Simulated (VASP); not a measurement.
# GaN (P1) in VASP: single point with PBE

Aim: the single point of GaN with PBE.

Everything below comes from runs of VASP 6.6.1. Logs are shortened: lines on timing, memory, paths and dates and some standing lists are left out, and cuts for length are marked.

### Step 1. The cell of the first run

The typed cell holds 4 atoms: a = 3.128 Å, b = 3.193 Å, c = 5.223 Å, α = 85.51°, β = 89.25°, γ = 121.67°.

### Step 2. Single point, PBE (atoms moved at random and the cell strained at random)

The input, INCAR:

```
SYSTEM = GaN
ALGO = Normal
EDIFF = 1E-6
ENCUT = 520
GGA = PE
ISIF = 2
ISMEAR = 0
LASPH = .True.
LCHARG = .False.
LREAL = .False.
LWAVE = .False.
NBANDS = 26
NELM = 80
PREC = Accurate
SIGMA = 0.05
```

The input, KPOINTS:

```
k-points
0
Gamma
  12 12 6
  0 0 0
```

The input, POSCAR:

```
GaN
1.0
    3.1275026361     -0.0651045516      0.0223409862
   -1.6201335137      2.7481675998      0.1260375407
    0.0362935683      0.2573808540      5.2164748414
Ga N
2 2
Direct
    0.3475315902      0.6903902883     -0.0034348817
    0.6341478858      0.2981209246      0.5085025670
    0.3388659223      0.6686653815      0.3858646752
    0.6794546016      0.3428234056      0.8590676395
```

Potentials or basis: VASP PAW PBE potentials, release 64 (Ga_d, N).

The run is started by

```bash
$ cat potpaw_PBE.64/Ga_d/POTCAR potpaw_PBE.64/N/POTCAR > POTCAR
$ mpirun -np 1 vasp_std > vasp.out
```

OUTCAR:

```text
SYSTEM = GaN
   EDIFF = 1E-6
   ENCUT = 520
   GGA = PE
   ISIF = 2
   ISMEAR = 0
   LASPH = .True.
   LREAL = .False.
   NELM = 80
   PREC = Accurate

 ion  position               nearest neighbor table
   1  0.348  0.690  0.997-   4 1.85   4 1.96   3 2.03   4 2.03   2 2.90
   2  0.634  0.298  0.509-   4 1.85   3 1.89   3 1.93   3 1.94   1 2.90
   3  0.339  0.669  0.386-   2 1.89   2 1.93   2 1.94   1 2.03
   4  0.679  0.343  0.859-   1 1.85   2 1.85   1 1.96   1 2.03

  LATTYP: Found a triclinic cell.
 ALAT       =     3.0810720827
 B/A-ratio  =     1.0153154127
 C/A-ratio  =     1.6951718518
 COS(alpha) =     0.0130544230
 COS(beta)  =     0.0944111196
 COS(gamma) =     0.4713374435

  Lattice vectors:

 A1 = (  -1.5073691224,  -2.6830630482,  -0.1483785269)
 A2 = (  -3.1275026361,   0.0651045516,  -0.0223409862)
 A3 = (  -0.0362935683,  -0.2573808540,  -5.2164748414)

Analysis of symmetry for initial positions (statically):
=====================================================================
 Subroutine PRICEL returns:
 Original cell was already a primitive cell.

 Routine SETGRP: Setting up the symmetry group for a
 triclinic supercell.

 Subroutine GETGRP returns: Found  1 space group operations
 (whereof  1 operations were pure point group operations)
 out of a pool of  2 trial point group operations.

The static configuration has the point symmetry C_1 .

Analysis of symmetry for dynamics (positions and initial velocities):
=====================================================================
 Subroutine PRICEL returns:
 Original cell was already a primitive cell.

 Routine SETGRP: Setting up the symmetry group for a
 triclinic supercell.

 Subroutine GETGRP returns: Found  1 space group operations
 (whereof  1 operations were pure point group operations)
 out of a pool of  2 trial point group operations.

The dynamic configuration has the point symmetry C_1 .

 Subroutine INISYM returns: Found  1 space group operations
 (whereof  1 operations are pure point group operations),
 and found     1 'primitive' translations

----------------------------------------------------------------------------------------

                                     Primitive cell

  volume of cell :      44.1716

  direct lattice vectors                    reciprocal lattice vectors
     3.127502636 -0.065104552  0.022340986     0.323812551  0.191434464 -0.011698298
    -1.620133514  2.748167600  0.126037541     0.007818749  0.369326456 -0.018276965
[... 89 lines left out ...]
   EDIFF  = 0.1E-05   stopping-criterion for ELM
   LREAL  =      F    real-space projection
   EDIFFG = 0.1E-04   stopping-criterion for IOM
   NSW    =      0    number of steps for IOM
   IBRION =     -1    ionic relax: 0-MD 1-quasi-New 2-CG
   NFREE  =      0    steps in history (QN), initial steepest desc. (CG)
   ISIF   =      2    stress and relaxation
   ISYM   =      2    0-nonsym 1-usesym 2-fastsym
   POTIM  = 0.5000    time-step for ionic-motion
   TEBEG  =    0.0;   TEEND  =   0.0 temperature during run
   PSTRESS=    0.0 pullay stress
   NELECT =      36.0000    total number of electrons
   NUPDOWN=      -1.0000    fix difference up-down
   EMIN   =  10.00;   EMAX   =-10.00  energy-range for DOS
   EFERMI =   0.00;   METHOD = LEGACY
   ISMEAR =     0;   SIGMA  =   0.05  broadening in eV -4-tet -1-fermi 0-gaus
   EFERMI_NEDOS =   21; number of points for ismear=-14 and -15
   IALGO  =     38    algorithm
   IMIX   =      4    mixing-type and parameters
     AMIX     =   0.40;   BMIX     =  1.00
     AMIX_MAG =   1.60;   BMIX_MAG =  1.00
  volume/ion in A,a.u.               =      11.04        74.52
  Fermi-wavevector in a.u.,A,eV,Ry     =   1.529190  2.889750 31.816156  2.338422
  Thomas-Fermi vector in A             =   2.636845
   LORBIT       =      0    0 simple, 1 ext, 2 COOP (PROOUT), +10 PAW based schemes
   GGA     = PE    functional components
   LHFCALC =     F    Hartree Fock is set to
   AEXX    =    0.0000 exact exchange contribution
   IVDW    =     0    specifies the selected vdW correction
   LEPSILON=     F    determine dielectric tensor
   LRPA    =     F    only Hartree local field effects (RPA)
 non-spin polarized calculation
 Gauss-broadening in eV      SIGMA  =   0.05
  energy-cutoff  :      520.00
  volume of cell :       44.17
 maximum number of plane-waves:      1204
   NGX = 11   NGY = 11   NGZ = 19

 number of electron      36.0000010 magnetization

 Free energy of the ion-electron system (eV)
  ---------------------------------------------------
  ext. energy  EPLUGINS =         0.00000000
  ---------------------------------------------------
  free energy    TOTEN  =       -23.80971417 eV

  energy without entropy =      -23.80971417  energy(sigma->0) =      -23.80971417

 E-fermi :   6.2397     XC(G=0): -11.8638

 val. band max:        6.0147450319   @ k =   0.0000   0.0000   0.0000
 cond. band min:       7.6259501382   @ k =   0.0000   0.0000   0.0000
 fundamental gap:      1.6112051063
 Fermi energy:         6.2396656391

 k-point     1 :       0.0000    0.0000    0.0000
  band No.  band energies     occupation
      1     -10.6622      2.00000
      2      -9.5288      2.00000
      3      -7.9674      2.00000
      4      -7.9012      2.00000
      5      -7.8458      2.00000
      6      -7.6780      2.00000
[... 685 lines left out ...]
     25      17.8116      0.00000
     26      19.1435      0.00000

 [... further k-points ...]

------------------------ aborting loop because EDIFF is reached ----------------------------------------

  FORCE on cell =-STRESS in cart. coord.  units (eV):
  Direction    XX          YY          ZZ          XY          YZ          ZX
  --------------------------------------------------------------------------------------
  -------------------------------------------------------------------------------------
  Total        2.8968729      5.1429014      3.3863423      1.2228495     -2.5969577      0.1128361
  in kB      105.0744731    186.5417230    122.8283555     44.3548170    -94.1960437      4.0927574
  external PRESSURE =     138.1481839 kB  Pullay stress =       0.0000000 kB

 VOLUME and BASIS-vectors are now :
 -----------------------------------------------------------------------------
  energy-cutoff  :      520.00
  volume of cell :       44.17
      direct lattice vectors                 reciprocal lattice vectors
     3.127502636 -0.065104552  0.022340986     0.323812551  0.191434464 -0.011698298
    -1.620133514  2.748167600  0.126037541     0.007818749  0.369326456 -0.018276965
     0.036293568  0.257380854  5.216474841    -0.001575728 -0.009743329  0.192192039

 POSITION                                       TOTAL-FORCE (eV/Angst)
 -----------------------------------------------------------------------------------
      0.00455      2.13118      5.29334         0.319620     -1.483374      0.924203
      1.51876      0.90888      2.70433         0.234820      0.750791     -1.426689
     -0.00952      1.91486      2.10470        -0.148188     -0.604326     -1.473621
      1.60075      1.11901      4.53969        -0.406252      1.336908      1.976106
 -----------------------------------------------------------------------------------
    total drift:                                0.000060      0.000031     -0.001727

  FREE ENERGIE OF THE ION-ELECTRON SYSTEM (eV)
  ---------------------------------------------------
  free  energy   TOTEN  =       -23.8097141716 eV

  energy  without entropy=      -23.8097141716  energy(sigma->0) =      -23.80971417
```

OSZICAR:

```text
N       E                     dE             d eps       ncg     rms          rms(c)
DAV:   1     0.279528879660E+03    0.27953E+03   -0.17583E+04 24810   0.261E+03
DAV:   2     0.808621428345E+01   -0.27144E+03   -0.25582E+03 24464   0.490E+02
DAV:   3    -0.268529272950E+02   -0.34939E+02   -0.34429E+02 26940   0.143E+02
DAV:   4    -0.280030920226E+02   -0.11502E+01   -0.11455E+01 26610   0.280E+01
DAV:   5    -0.280277817059E+02   -0.24690E-01   -0.24666E-01 27912   0.397E+00    0.112E+01
DAV:   6    -0.237254908611E+02    0.43023E+01   -0.10617E+01 37634   0.558E+01    0.313E+00
DAV:   7    -0.238308327863E+02   -0.10534E+00   -0.15339E+00 24144   0.955E+00    0.274E+00
DAV:   8    -0.238246765796E+02    0.61562E-02   -0.16415E-01 32886   0.731E+00    0.756E-01
DAV:   9    -0.238090914500E+02    0.15585E-01   -0.60579E-02 37328   0.472E+00    0.333E-01
DAV:  10    -0.238096527694E+02   -0.56132E-03   -0.45053E-03 24094   0.543E-01    0.179E-01
DAV:  11    -0.238097075985E+02   -0.54829E-04   -0.40122E-04 34936   0.429E-01    0.144E-02
DAV:  12    -0.238097121255E+02   -0.45269E-05   -0.89632E-05 24772   0.825E-02    0.941E-03
DAV:  13    -0.238097140824E+02   -0.19569E-05   -0.74888E-06 25960   0.760E-02    0.321E-03
DAV:  14    -0.238097141716E+02   -0.89198E-07   -0.10110E-06 16488   0.308E-02
   1 F= -.23809714E+02 E0= -.23809714E+02  d E =-.531647E-13
```

stdout:

```text
POSCAR found type information on POSCAR GaN
 POSCAR found :  2 types and       4 ions
 scaLAPACK will be used
 LDA part: xc-table for (Slater+PW92), standard interpolation
 POSCAR, INCAR and KPOINTS ok, starting setup
 FFT: planning ... GRIDC
 FFT: planning ... GRID_SOFT
 FFT: planning ... GRID
 WAVECAR not read
 entering main loop
```

Wall time 7.9 min (1 thread of Intel Xeon 8259CL, shared host); peak memory 0.49 GiB.

What came out:

```
Free energy            : -23.8097 eV
Pressure               : 13.8 GPa
Largest force          : 2.420 eV/Å
Band gap on the k mesh : 1.61 eV
```

Forces on the atoms (eV/Å):
```
Ga   0.320 -1.483  0.924
Ga   0.235  0.751 -1.427
N   -0.148 -0.604 -1.474
N   -0.406  1.337  1.976
```

Caveat: the cell differs from its parent crystal (atoms moved at random and the cell strained at random); the cell stands under pressure; forces of over 1 eV/Å act on the atoms, so gaps and moduli don't describe the material at rest.
